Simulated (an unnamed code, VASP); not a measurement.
**Two plane-wave programs on FeCu**

```
Fe Cu
1.0
     1.47565   -2.03959    0.00000
     1.47565    2.03959    0.00000
     0.00000    0.00000    4.24567
Fe Cu
1 1
Direct
  0.00000 0.00000 0.00000
  0.50000 0.50000 0.50000
```

Alike in both runs: task single point; functional PBEsol; k mesh 12 × 12 × 7; occupations gaussian, width 0.1 eV; collinear spin.

|  | VASP | unnamed code |
| --- | --- | --- |
| version | VASP 6.6.1 | unnamed code |
| potentials or method | VASP PAW PBE potentials, release 64 (Fe, Cu), cutoff 520 eV | plane waves, PAW |
| valence electrons in the cell | 19 | 35 |

VASP gave:

| Item | Value |
| --- | --- |
| net moment per atom (μB) | 1.36 |
| size of the moment on the site where the two differ most (μB) | 0.06 |

Question: Estimate the unnamed code's values.

Answer: net moment per atom (μB): 1.37; size of the moment on the site where the two differ most (μB): 0.08.

VASP's potentials were made for PBE, not for PBEsol. Site moments also hang on the region over which each program counts them. With one functional, cell and mesh, what is left measures potentials, basis and numerics. VASP's potentials hold 19 valence electrons a cell and the unnamed code's 35, so a difference there can come from the potentials and not from the codes.
